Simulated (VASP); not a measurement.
# Pb2O: single point with PBE

Crystal: Pb2O.

```
CELL_PARAMETERS angstrom
-2.67879 2.67879 4.73829
2.67879 -2.67879 4.73829
2.67879 2.67879 -4.73829
ATOMIC_POSITIONS crystal
Pb 0.26184 0.26184 0.00000
Pb 0.01184 0.51184 0.50000
Pb 0.48816 0.98816 0.50000
Pb 0.73816 0.73816 0.00000
O 0.00000 0.00000 0.00000
O 0.75000 0.25000 0.50000
```

```yaml
Program: VASP 6.6.1
Task: single point
Functional: PBE
Potentials_or_basis: VASP PAW PBE potentials, release 64 (Pb_d, O)
Cutoff: 520 eV
k_mesh: 10 × 10 × 10
Occupations: gaussian, width 0.1 eV
Spin: no spin polarisation
Dipole_correction: no
Further_INCAR_settings: ALGO = Normal; EDIFF = 1e-06; NBANDS = 43
```

```yaml
Pressure: -0.1 GPa
Largest_force: 0.008 eV/Å
Band_gap_on_the_k_mesh: zero (bands 34 and 35 overlap by 0.70 eV)
```

Forces in eV/Å, atoms in the order of the input:
```
Pb   0.000  0.000  0.008
Pb   0.000  0.000  0.008
Pb   0.000  0.000 -0.008
Pb   0.000  0.000 -0.008
O    0.000  0.000  0.000
O    0.000  0.000  0.000
```

Levels at points of the mesh, in eV from the Fermi level:
```tsv
k point	band 31	band 32	band 33	band 34	band 35	band 36	band 37	band 38
(0.00, 0.00, 0.00)	-4.10	-2.13	-0.50	-0.50	0.65	1.23	1.23	2.08
(0.50, 0.00, 0.00)	-2.27	-1.66	-0.83	-0.16	0.76	1.22	1.30	1.85
(0.50, 0.50, 0.00)	-1.95	-1.95	-1.65	-1.65	0.76	0.76	3.21	3.21
(0.50, 0.50, 0.50)	-3.14	-3.14	-0.33	-0.33	2.19	2.19	3.06	3.06
```

It took 16 min on 1 thread of Intel(R) Xeon(R) Platinum 8259CL CPU @ 2.50GHz (Skylake/Cascade Lake), with other jobs on the host, peak memory 0.61 GiB.

Caveat: semilocal functionals underestimate gaps, and a narrow one can read as zero; spin-orbit coupling is left out, which moves the levels of the heavy elements.
